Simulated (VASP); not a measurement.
## WS2: single point with LDA

System: WS2, a slab with vacuum.

```
W S
1.0
     3.20458    0.00000    0.00000
    -1.60229    2.77525    0.00000
     0.00000    0.00000   23.92614
W S
2 4
Direct
  0.33333 0.66667 0.63028
  0.66667 0.33333 0.36972
  0.33333 0.66667 0.30289
  0.66667 0.33333 0.56333
  0.33333 0.66667 0.43667
  0.66667 0.33333 0.69711
```

| Item | Value |
| --- | --- |
| Program | VASP 6.6.1 |
| Task | single point |
| Functional | LDA |
| Potentials or basis | VASP PAW LDA potentials, release 64 (W_sv, S) |
| Cutoff | 520 eV |
| k mesh | 12 × 12 × 2 |
| Occupations | gaussian, width 0.05 eV |
| Spin | no spin polarisation |

* Largest force: 1.222 eV/Å
* Band gap on the k mesh: 1.34 eV (least direct gap 1.77 eV)

Forces on the atoms (eV/Å):
```
W    0.000  0.000 -0.005
W    0.000  0.000  0.005
S    0.000  0.000  1.222
S    0.000  0.000  1.179
S    0.000  0.000 -1.179
S    0.000  0.000 -1.222
```

Levels at points of the mesh, in eV from the valence-band top:
| k point | band 23 | band 24 | band 25 | band 26 | band 27 | band 28 | band 29 | band 30 |
| --- | --- | --- | --- | --- | --- | --- | --- | --- |
| (0.00, 0.00, 0.00) | -1.82 | -1.82 | -0.64 | 0.00 | 2.44 | 2.44 | 2.46 | 2.46 |
| (0.50, 0.00, 0.00) | -1.56 | -1.46 | -1.28 | -1.19 | 2.40 | 2.42 | 2.74 | 2.88 |
| (0.00, 0.00, 0.50) | -1.82 | -1.82 | -0.64 | 0.00 | 2.44 | 2.44 | 2.46 | 2.46 |
| (0.50, 0.00, 0.50) | -1.56 | -1.46 | -1.28 | -1.19 | 2.40 | 2.42 | 2.74 | 2.88 |

It took 5.7 min on 1 thread of Intel Xeon 8481C, with other jobs on the host, peak memory 0.4 GiB.

Caveat: there is no dipole correction, which matters where the two faces differ; spin-orbit coupling is left out, which moves the levels of the heavy elements.
